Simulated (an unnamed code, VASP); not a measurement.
Given: the input of a run of the unnamed code on Na2S.

input.yaml

```yaml
crystal:
  lattice:
    - [0.0, 3.2515295394, 3.2515295394]
    - [3.2515295394, 0.0, 3.2515295394]
    - [3.2515295394, 3.2515295394, 0.0]
  atoms:
    - { symbol: S, position: [0.0, 0.0, 0.0] }
    - { symbol: Na, position: [0.75, 0.75, 0.75] }
    - { symbol: Na, position: [0.25, 0.25, 0.25] }
kpoints:
  mp_grid: { grid: [7, 7, 7] }
scf:
  occupations: { method: fermi_dirac, width: 0.05 }
hamiltonian:
  xc: pbesol
  pseudopotentials: { kind: all_electron, lapw: { basis_error: 0.001 } }
output:
  forces: true
  stress: true
  eigenvalues: true
```

Potentials or basis: all-electron LAPW, scalar-relativistic.

Launch:

```sh
$ dft run input.yaml --threads 2 --pin off --max-ram 8192MiB --backend cpu --events-out ev --progress --plain --runs-dir out
```

Task: Set up the same calculation for VASP 6.6.1. Potentials there: VASP PAW PBE potentials, release 64 (S, Na_pv).

Result: As run (the cutoff follows the program's own potentials):

File INCAR:

```
SYSTEM = Na2S
PREC = Accurate
ENCUT = 500
EDIFF = 1E-6
ISMEAR = -1
SIGMA = 0.05
LREAL = .False.
LASPH = .True.
NELM = 120
ALGO = Normal
ISIF = 2
LWAVE = .False.
LCHARG = .False.
GGA = PS
NBANDS = 17
GGA_COMPAT = .False.
```

The input KPOINTS:

```
regular mesh
0
Gamma
  7 7 7
  0 0 0
```

Contents of POSCAR:

```
Na2S
1.0
    0.0000000000      3.2515295394      3.2515295394
    3.2515295394      0.0000000000      3.2515295394
    3.2515295394      3.2515295394      0.0000000000
S Na
1 2
Direct
    0.0000000000      0.0000000000      0.0000000000
    0.7500000000      0.7500000000      0.7500000000
    0.2500000000      0.2500000000      0.2500000000
```

Potentials or basis: VASP PAW PBE potentials, release 64 (S, Na_pv).

Command:

```console
$ cat potpaw_PBE.64/S/POTCAR potpaw_PBE.64/Na_pv/POTCAR > POTCAR
$ mpirun -np 1 vasp_std > vasp.out
```

Both were run:

|  | VASP | unnamed code | unnamed code less VASP |
| --- | --- | --- | --- |
| gap on the k mesh at the Fermi level (eV) | 2.42 | 2.43 | +0.004 |
| least direct gap on the mesh (eV) | 2.42 | 2.43 | +0.004 |
| pressure (GPa) | 0.0 | 0.0 | -0.05 |

VASP's potentials were made for PBE, not for PBEsol. The unnamed code ran all-electron here, and VASP with PAW potentials.

Time and hardware:

|  | unnamed code | VASP |
| --- | --- | --- |
| wall time | 1.5 s | not given |
| run on | 2 threads | 1 core |
| processor | Intel Xeon Platinum 8488C (Sapphire Rapids) | Intel Xeon 6975P-C (Granite Rapids) |
| launch command | `dft run input.yaml --threads 2 --pin off --max-ram 8192MiB --backend cpu --events-out ev --progress --plain --runs-dir out` | `mpirun -np 1 vasp_std > vasp.out` |

Each run was timed once on a host shared with other jobs, which can slow it. A time includes anything else that the run computed. The unnamed code was a development build. These times show the scale of the cost.
